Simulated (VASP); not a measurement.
# Ir (Fm-3m) in VASP: notebook

Runs on Ir. Level: r2SCAN. Tasks: single point.

Everything below comes from runs of VASP 6.6.1. Logs are shortened: lines on timing, memory, paths and dates and some standing lists are left out, and cuts for length are marked.

## (1) The cell of the first run

The structure is cubic, space group Fm-3m (No. 225). The conventional cell has a = 3.826 Å, b = 3.826 Å, c = 3.826 Å, α = 90.00°, β = 90.00°, γ = 90.00°. Within 3.6 Å of Ir (site symmetry m-3m) lie 12 Ir at 2.71 Å.

## (2) Single point, r2SCAN

POSCAR

```
Ir
1.0
    0.0000000000      1.9128140677      1.9128140677
    1.9128140677      0.0000000000      1.9128140677
    1.9128140677      1.9128140677      0.0000000000
Ir
1
Direct
    0.0000000000      0.0000000000      0.0000000000
```

INCAR.step1

```
  PREC = Accurate
  ENCUT = 550
  ISMEAR = -1
  SIGMA = 0.1
  LREAL = False
  LASPH = True
  NELM = 120
  NBANDS = 10
  GGA = PE
  ALGO = Normal
  EDIFF = 1E-5
  LWAVE = True
  LCHARG = False
  GGA_COMPAT = False
```

INCAR.step2

```
  PREC = Accurate
  ENCUT = 550
  EDIFF = 1E-6
  ISMEAR = -1
  SIGMA = 0.1
  LREAL = False
  LASPH = True
  NELM = 120
  ALGO = Normal
  ISIF = 2
  LWAVE = False
  LCHARG = False
  METAGGA = R2SCAN
  LMIXTAU = True
  NBANDS = 10
  ISTART = 1
  GGA_COMPAT = False
```

KPOINTS

```
Automatic mesh
0
Gamma
  18 18 18
```

Potentials or basis: VASP PAW PBE potentials, release 64 (Ir).

Started as:

```sh
$ cat potpaw_PBE.64/Ir/POTCAR > POTCAR
$ cp INCAR.step1 INCAR
$ mpirun -np 1 vasp_std > vasp.out
$ cp INCAR.step2 INCAR
$ mpirun -np 1 vasp_std > vasp.out
```

OUTCAR:

```text
PREC = Accurate
   ENCUT = 550
   EDIFF = 1E-6
   ISMEAR = -1
   LREAL = False
   LASPH = True
   NELM = 120
   ISIF = 2
   METAGGA = R2SCAN
   ISTART = 1

 ion  position               nearest neighbor table
   1  0.000  0.000  0.000-

  LATTYP: Found a face centered cubic cell.
 ALAT       =     3.8256281354

  Lattice vectors:

 A1 = (   0.0000000000,   1.9128140677,   1.9128140677)
 A2 = (   1.9128140677,   0.0000000000,   1.9128140677)
 A3 = (   1.9128140677,   1.9128140677,   0.0000000000)

Analysis of symmetry for initial positions (statically):
=====================================================================
 Subroutine PRICEL returns:
 Original cell was already a primitive cell.

 Routine SETGRP: Setting up the symmetry group for a
 face centered cubic supercell.

 Subroutine GETGRP returns: Found 48 space group operations
 (whereof 48 operations were pure point group operations)
 out of a pool of 48 trial point group operations.

The static configuration has the point symmetry O_h .

Analysis of symmetry for dynamics (positions and initial velocities):
=====================================================================
 Subroutine PRICEL returns:
 Original cell was already a primitive cell.

 Routine SETGRP: Setting up the symmetry group for a
 face centered cubic supercell.

 Subroutine GETGRP returns: Found 48 space group operations
 (whereof 48 operations were pure point group operations)
 out of a pool of 48 trial point group operations.

The dynamic configuration has the point symmetry O_h .

 Subroutine INISYM returns: Found 48 space group operations
 (whereof 48 operations are pure point group operations),
 and found     1 'primitive' translations

----------------------------------------------------------------------------------------

                                     Primitive cell

  volume of cell :      13.9974

  direct lattice vectors                    reciprocal lattice vectors
     0.000000000  1.912814068  1.912814068    -0.261394983  0.261394983  0.261394983
     1.912814068  0.000000000  1.912814068     0.261394983 -0.261394983  0.261394983
     1.912814068  1.912814068  0.000000000     0.261394983  0.261394983 -0.261394983

  length of vectors
     2.705127597  2.705127597  2.705127597     0.452749391  0.452749391  0.452749391

  position of ions in fractional coordinates (direct lattice)
     0.000000000  0.000000000  0.000000000

  ion indices of the primitive-cell ions
   primitive index   ion index
                 1           1
[... 71 lines left out ...]
   NELM   =    120;   NELMIN=  2; NELMDL=  0     # of ELM steps
   EDIFF  = 0.1E-05   stopping-criterion for ELM
   LREAL  =      F    real-space projection
   EDIFFG = 0.1E-04   stopping-criterion for IOM
   NSW    =      0    number of steps for IOM
   IBRION =     -1    ionic relax: 0-MD 1-quasi-New 2-CG
   NFREE  =      0    steps in history (QN), initial steepest desc. (CG)
   ISIF   =      2    stress and relaxation
   ISYM   =      2    0-nonsym 1-usesym 2-fastsym
   POTIM  = 0.5000    time-step for ionic-motion
   TEBEG  =    0.0;   TEEND  =   0.0 temperature during run
   PSTRESS=    0.0 pullay stress
   NELECT =       9.0000    total number of electrons
   NUPDOWN=      -1.0000    fix difference up-down
   EMIN   =  10.00;   EMAX   =-10.00  energy-range for DOS
   EFERMI =   0.00;   METHOD = LEGACY
   ISMEAR =    -1;   SIGMA  =   0.10  broadening in eV -4-tet -1-fermi 0-gaus
   EFERMI_NEDOS =   21; number of points for ismear=-14 and -15
   IALGO  =     38    algorithm
   IMIX   =      4    mixing-type and parameters
     AMIX     =   0.40;   BMIX     =  1.00
     AMIX_MAG =   1.60;   BMIX_MAG =  1.00
  volume/ion in A,a.u.               =      14.00        94.46
  Fermi-wavevector in a.u.,A,eV,Ry     =   1.412992  2.670167 27.164647  1.996545
  Thomas-Fermi vector in A             =   2.534683
   LORBIT       =      0    0 simple, 1 ext, 2 COOP (PROOUT), +10 PAW based schemes
   METAGGA = R2SCAN    functional components
   LHFCALC =     F    Hartree Fock is set to
   AEXX    =    0.0000 exact exchange contribution
   IVDW    =     0    specifies the selected vdW correction
   LEPSILON=     F    determine dielectric tensor
   LRPA    =     F    only Hartree local field effects (RPA)
 non-spin polarized calculation
  energy-cutoff  :      550.00
  volume of cell :       14.00
 maximum number of plane-waves:       424
 NGX is ok and might be reduce to    24

 number of electron       9.0000000 magnetization

 Free energy of the ion-electron system (eV)
  ---------------------------------------------------
  ext. energy  EPLUGINS =         0.00000000
  ---------------------------------------------------
  free energy    TOTEN  =       -52.37517769 eV

  energy without entropy =      -52.34716958  energy(sigma->0) =      -52.36117363

 E-fermi :  10.3788     XC(G=0): -15.4017

 val. band max:       10.3437789576   @ k =   0.5000   0.3889   0.0556
 cond. band min:      10.3875863170   @ k =  -0.3333   0.1667   0.0556
 fundamental gap:      0.0438073594
 Fermi energy:        10.3787562391

 k-point     1 :       0.0000    0.0000    0.0000
  band No.  band energies     occupation
      1      -1.2844      2.00000
      2       6.2982      2.00000
      3       6.2982      2.00000
      4       6.2982      2.00000
      5       9.0583      2.00000
      6       9.0583      2.00000
      7      25.4413      0.00000
      8      31.3730      0.00000
      9      31.3730      0.00000
     10      31.3730      0.00000
[... 287 lines left out ...]
 k-point    24 :      -0.2222    0.0556    0.0000
  band No.  band energies     occupation
      1       1.0427      2.00000
      2       5.5907      2.00000
      3       6.7583      2.00000
      4       6.8559      2.00000
      5       8.7792      2.00000
      6       9.6890      1.99798
      7      25.4227      0.00000
      8      28.1908      0.00000
      9      33.6113      0.00000
     10      34.9907      0.00000

 [... further k-points ...]
[... 5 lines left out ...]
  --------------------------------------------------------------------------------------
  -------------------------------------------------------------------------------------
  Total        0.7550901      0.7550901      0.7550901     -0.0000000      0.0000000     -0.0000000
  in kB       86.4293166     86.4293166     86.4293166     -0.0000000      0.0000000     -0.0000000
  external PRESSURE =      86.4293166 kB  Pullay stress =       0.0000000 kB

 VOLUME and BASIS-vectors are now :
 -----------------------------------------------------------------------------
  energy-cutoff  :      550.00
  volume of cell :       14.00
      direct lattice vectors                 reciprocal lattice vectors
     0.000000000  1.912814068  1.912814068    -0.261394983  0.261394983  0.261394983
     1.912814068  0.000000000  1.912814068     0.261394983 -0.261394983  0.261394983
     1.912814068  1.912814068  0.000000000     0.261394983  0.261394983 -0.261394983

 POSITION                                       TOTAL-FORCE (eV/Angst)
 -----------------------------------------------------------------------------------
      0.00000      0.00000      0.00000         0.000000      0.000000      0.000000
 -----------------------------------------------------------------------------------
    total drift:                               -0.000000      0.000000     -0.000000

  FREE ENERGIE OF THE ION-ELECTRON SYSTEM (eV)
  ---------------------------------------------------
  free  energy   TOTEN  =       -52.3751776865 eV

  energy  without entropy=      -52.3471695752  energy(sigma->0) =      -52.36117363
```

OUTCAR.step1:

```text
PREC = Accurate
   ENCUT = 550
   ISMEAR = -1
   LREAL = False
   LASPH = True
   NELM = 120
[... 527 lines left out ...]
 POSITION                                       TOTAL-FORCE (eV/Angst)
 -----------------------------------------------------------------------------------
      0.00000      0.00000      0.00000         0.000000      0.000000     -0.000000
 -----------------------------------------------------------------------------------
    total drift:                               -0.000000      0.000000      0.000000

  FREE ENERGIE OF THE ION-ELECTRON SYSTEM (eV)
  ---------------------------------------------------
  free  energy   TOTEN  =        -8.8447680249 eV

  energy  without entropy=       -8.8153129702  energy(sigma->0) =       -8.83004050
```

OSZICAR.step1:

```text
N       E                     dE             d eps       ncg     rms          rms(c)
DAV:   1     0.495979687137E+02    0.49598E+02   -0.45827E+03  3916   0.864E+02
DAV:   2    -0.847106651084E+01   -0.58069E+02   -0.55359E+02  3978   0.201E+02
DAV:   3    -0.938382773384E+01   -0.91276E+00   -0.90946E+00  4574   0.307E+01
DAV:   4    -0.939203077649E+01   -0.82030E-02   -0.82016E-02  4416   0.265E+00
DAV:   5    -0.939219477700E+01   -0.16400E-03   -0.16400E-03  4526   0.362E-01    0.158E+01
DAV:   6    -0.893930173536E+01    0.45289E+00   -0.76427E-01  4366   0.108E+01    0.656E+00
DAV:   7    -0.885096670940E+01    0.88335E-01   -0.26088E-01  4664   0.581E+00    0.148E+00
DAV:   8    -0.884723897366E+01    0.37277E-02   -0.22371E-03  4230   0.525E-01    0.896E-01
DAV:   9    -0.884476174652E+01    0.24772E-02   -0.17197E-03  4442   0.581E-01    0.143E-02
DAV:  10    -0.884476802489E+01   -0.62784E-05   -0.96967E-06  4552   0.283E-02
   1 F= -.88447680E+01 E0= -.88300405E+01  d E =-.294551E-01
```

Wall time 3 min (1 thread of Intel Xeon 8481C, shared host); peak memory 0.17 GiB.

Results:

```yaml
Free_energy: -52.3752 eV
Pressure: 8.6 GPa
Band_gap_on_the_k_mesh: zero (an odd number of electrons rules out a gap without spin polarisation)
```

Caveat: the cell stands under pressure; the PAW data sets were made with another functional, which shifts forces and pressure a little; spin-orbit coupling is left out, which moves the levels of the heavy elements.

## (3) Single point, r2SCAN

This run uses another cell than the first one, of 14.21 Å³/atom.

POSCAR

```
Ir
1.0
    0.0000000000      1.9224749087      1.9224749087
    1.9224749087      0.0000000000      1.9224749087
    1.9224749087      1.9224749087      0.0000000000
Ir
1
Direct
    0.0000000000      0.0000000000      0.0000000000
```

INCAR.step1

```
SYSTEM = Ir
PREC     = Accurate       ! precision mode
ENCUT    = 550            ! plane-wave cutoff, eV
ISMEAR   = -1             ! smearing method
SIGMA    = 0.1            ! smearing width, eV
LREAL    = .False.        ! projectors in reciprocal space
LASPH    = .True.         ! aspherical terms in the spheres
NELM     = 120            ! most SCF steps
NBANDS   = 10             ! bands
GGA      = PE             ! functional
ALGO     = Normal         ! electronic algorithm
EDIFF    = 1E-5           ! SCF threshold, eV
LWAVE    = .True.         ! write WAVECAR
LCHARG   = .False.        ! write CHGCAR
GGA_COMPAT= .False.
```

INCAR.step2

```
SYSTEM = Ir
PREC     = Accurate       ! precision mode
ENCUT    = 550            ! plane-wave cutoff, eV
EDIFF    = 1E-6           ! SCF threshold, eV
ISMEAR   = -1             ! smearing method
SIGMA    = 0.1            ! smearing width, eV
LREAL    = .False.        ! projectors in reciprocal space
LASPH    = .True.         ! aspherical terms in the spheres
NELM     = 120            ! most SCF steps
ALGO     = Normal         ! electronic algorithm
ISIF     = 2              ! what is computed and relaxed
LWAVE    = .False.        ! write WAVECAR
LCHARG   = .True.         ! write CHGCAR
METAGGA  = R2SCAN         ! meta-GGA
LMIXTAU  = .True.       
LELF     = .True.         ! ELF
LVHAR    = .True.       
NBANDS   = 10             ! bands
ISTART   = 1            
GGA_COMPAT= .False.
```

KPOINTS

```
Automatic mesh
0
Gamma
  18 18 18
  0 0 0
```

Potentials or basis: VASP PAW PBE potentials, release 64 (Ir).

Started as:

```sh
$ cat potpaw_PBE.64/Ir/POTCAR > POTCAR
$ cp INCAR.step1 INCAR
$ mpirun -np 1 vasp_std > vasp.out
$ cp INCAR.step2 INCAR
$ mpirun -np 1 vasp_std > vasp.out
```

Wall time 63 s (1 thread of Intel Xeon 8481C, shared host); peak memory 0.17 GiB.

The run converged. Its results:

| Property | Result |
| --- | --- |
| Free energy | -52.3825 eV |
| Pressure | 2.5 GPa |
| Band gap on the k mesh | zero (an odd number of electrons rules out a gap without spin polarisation) |

Levels at points of the mesh, in eV from the Fermi level:
| k point | band 1 | band 2 | band 3 | band 4 | band 5 | band 6 | band 7 | band 8 |
| --- | --- | --- | --- | --- | --- | --- | --- | --- |
| (0.00, 0.00, 0.00) | -11.49 | -3.98 | -3.98 | -3.98 | -1.29 | -1.29 | 15.10 | 20.94 |
| (0.50, 0.00, 0.00) | -8.38 | -4.14 | -4.14 | -0.70 | 0.92 | 0.92 | 7.61 | 14.73 |
| (0.50, 0.50, 0.00) | -8.17 | -7.59 | 0.82 | 1.55 | 1.55 | 1.77 | 11.00 | 12.30 |

Caveat: the PAW data sets were made with another functional, which shifts forces and pressure a little; spin-orbit coupling is left out, which moves the levels of the heavy elements.

The gap in the log of VASP goes by the Fermi energy; the results here count the filled bands.